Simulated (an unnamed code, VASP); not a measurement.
One calculation of AlNi3, two programs

```xyz
4
Lattice="3.7102 0.0000 0.0000 0.0000 3.7102 0.0000 0.0000 0.0000 3.7102" Properties=species:S:1:pos:R:3 pbc="T T T"
Al    0.0000    0.0000    0.0000
Ni    1.8551    1.8551    0.0000
Ni    0.0000    1.8551    1.8551
Ni    1.8551    0.0000    1.8551
```

Alike in both runs: task single point; functional PBEsol; k mesh 6 × 6 × 6; occupations gaussian, width 0.1 eV; collinear spin.

```csv
,VASP,unnamed code
version,VASP 6.6.1,unnamed code
potentials or method,"VASP PAW PBE potentials, release 64 (Al, Ni)","scalar-relativistic, plane waves, PAW"
plane-wave cutoff (eV),520,420
valence electrons in the cell,33,57
```

|  | VASP | unnamed code | unnamed code less VASP |
| --- | --- | --- | --- |
| gap on the k mesh at the Fermi level (eV) | none | none | - |
| pressure (GPa) | -22.1 | -22.4 | -0.35 |
| net moment per atom (μB) | 0.19 | 0.19 | +0.003 |
| size of the moment on the site where the two differ most (μB) | 0.27 | 0.28 | +0.014 |

VASP's potentials were made for PBE, not for PBEsol. Site moments also hang on the region over which each program counts them. A gap of «none» marks a metal or a gap that the smearing closes. VASP's potentials hold 33 valence electrons a cell and the unnamed code's 57, so a difference there can come from the potentials and not from the codes.

Cost of the runs:

|  | VASP | unnamed code |
| --- | --- | --- |
| wall time | not given | 13 s |
| run on | 1 core | 1 thread |
| processor | AMD EPYC 7R13 | Arm Neoverse N1 |
| launch command | `mpirun -np 1 vasp_std > vasp.out` | `dft run input.yaml --threads 1 --pin off --max-ram 2560MiB --backend cpu --events-out ev --progress --plain --runs-dir out` |

Each run was timed once on a host shared with other jobs, which can slow it. A run may also have computed things that aren't shown. The unnamed code was a development build. These times show the scale of the cost.
